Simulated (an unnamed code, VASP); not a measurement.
**One calculation of InSb3, two programs**

File INCAR:

```
ALGO = Normal
EDIFF = 1E-6
ENCUT = 520
GGA = PS
GGA_COMPAT = F
ISIF = 2
ISMEAR = -1
LASPH = T
LCHARG = T
LNONCOLLINEAR = T
LORBIT = 11
LORBMOM = T
LREAL = F
LSORBIT = T
LVHAR = T
LWAVE = F
MAGMOM = 0 0 0 0 0 0 0 0 0 0 0 0
NBANDS = 42
NELM = 150
PREC = Accurate
SIGMA = 0.05
```

Contents of KPOINTS:

```
k-points
0
Gamma
  6 6 6
```

Contents of POSCAR:

```
InSb3
1.0
    4.8063670000      0.0000000000      0.0000000000
    0.0000000000      4.8063670000      0.0000000000
    0.0000000000      0.0000000000      4.8063670000
Sb In
3 1
Direct
    0.5000000000      0.5000000000      0.0000000000
    0.0000000000      0.5000000000      0.5000000000
    0.5000000000      0.0000000000      0.5000000000
    0.0000000000      0.0000000000      0.0000000000
```

File input.yaml:

```yaml
crystal:
  lattice:
    - [4.806367, 0.0, 0.0]
    - [0.0, 4.806367, 0.0]
    - [0.0, 0.0, 4.806367]
  atoms:
    - { symbol: Sb, position: [0.5, 0.5, 0.0] }
    - { symbol: Sb, position: [0.0, 0.5, 0.5] }
    - { symbol: Sb, position: [0.5, 0.0, 0.5] }
    - { symbol: In, position: [0.0, 0.0, 0.0] }
hamiltonian:
  xc: pbesol
  pseudopotentials: { kind: paw_fr }
magnetization:
  noncollinear: true
  spin_orbit: true
kpoints:
  mp_grid: { grid: [6, 6, 6] }
  band_path:
    path:
      - [[0.0, 0.0, 0.0], [0.0, 0.5, 0.0], [0.5, 0.5, 0.0], [0.0, 0.0, 0.0], [0.5, 0.5, 0.5], [0.0, 0.5, 0.0]]
      - [[0.5, 0.5, 0.0], [0.5, 0.5, 0.5]]
    npoints: 14
scf:
  occupations: { method: fermi_dirac, width: 0.05 }
  n_extra_bands: 10
output:
  forces: true
  stress: true
  eigenvalues: true
  fatbands: true
  write_density: true
  write_potential: true
  elf: true
  volumetric_format: npy
```

Alike in both runs: functional PBEsol; k mesh 6 × 6 × 6; occupations fermi-dirac, width 0.05 eV; non-collinear spin, spin-orbit coupling.

|  | VASP | unnamed code |
| --- | --- | --- |
| version | VASP 6.6.1 | unnamed code |
| potentials or method | VASP PAW PBE potentials, release 64 (Sb, In_d) | unnamed-code PAW |
| plane-wave cutoff (eV) | 520 | 420 |
| valence electrons in the cell | 28 | 58 |
| task | single point | band structure |

|  | VASP | unnamed code | unnamed code less VASP |
| --- | --- | --- | --- |
| pressure (GPa) | -2.5 | -2.5 | +0.02 |

VASP's potentials were made for PBE, not for PBEsol. VASP's potentials hold 28 valence electrons a cell and the unnamed code's 58, so a difference there can come from the potentials and not from the codes.

Run times:

- unnamed code: 69 s of wall time on 2 threads of an Intel Xeon Platinum 8375C (Ice Lake), started by `dft run input.yaml --threads 2 --pin off --max-ram 5632MiB --backend cpu --events-out ev --progress --plain --runs-dir out`.

Each time is that of a single run on a host shared with other jobs, which can slow it. A time includes anything else that the run computed. The unnamed code was a development build. These times show the scale of the cost.
